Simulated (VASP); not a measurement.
Crystal: KCl.

```xyz
2
Lattice="0.0000 2.9590 3.2003 2.9590 0.0000 3.2003 2.9590 2.9590 0.0000" Properties=species:S:1:pos:R:3 pbc="T T T"
K     0.0000    0.0000    0.0000
Cl    2.9590    2.9590    3.2003
```

This cell differs from its parent crystal: epitaxial xy strain -5.9%.

Base run:

| Item | Value |
| --- | --- |
| Program | VASP 6.6.1 |
| Functional | HSE06 |
| Potentials or basis | VASP PAW PBE potentials, release 64 (K_sv, Cl) |
| Cutoff | 520 eV |
| k mesh | 6 × 6 × 6 |
| Occupations | gaussian, width 0.01 eV |
| Spin | no spin polarisation |

Its results: band gap on the k mesh 6.83 eV; pressure 3.6 GPa.

Q: The run is repeated on the same cell with these changes: functional from HSE06 to r2SCAN; k mesh from 6 × 6 × 6 to 8 × 8 × 8. What comes out?

A: Band gap on the k mesh 6.14 eV; pressure 3.1 GPa.

Several settings changed at once.

Caveats: the cell stands under pressure; the PAW data sets were made with another functional, which shifts forces and pressure a little.

A k mesh can miss the band edges.

Wall times with 2 atoms in the input: r2SCAN single point, 2.4 min on one MPI rank of virtual AMD Turin; HSE06 single point, 16 min on 4 MPI ranks of Intel Xeon Platinum 8488C (Sapphire Rapids). The times give a sense of scale, and aren't a controlled comparison. The hosts were shared, so the times are rough.
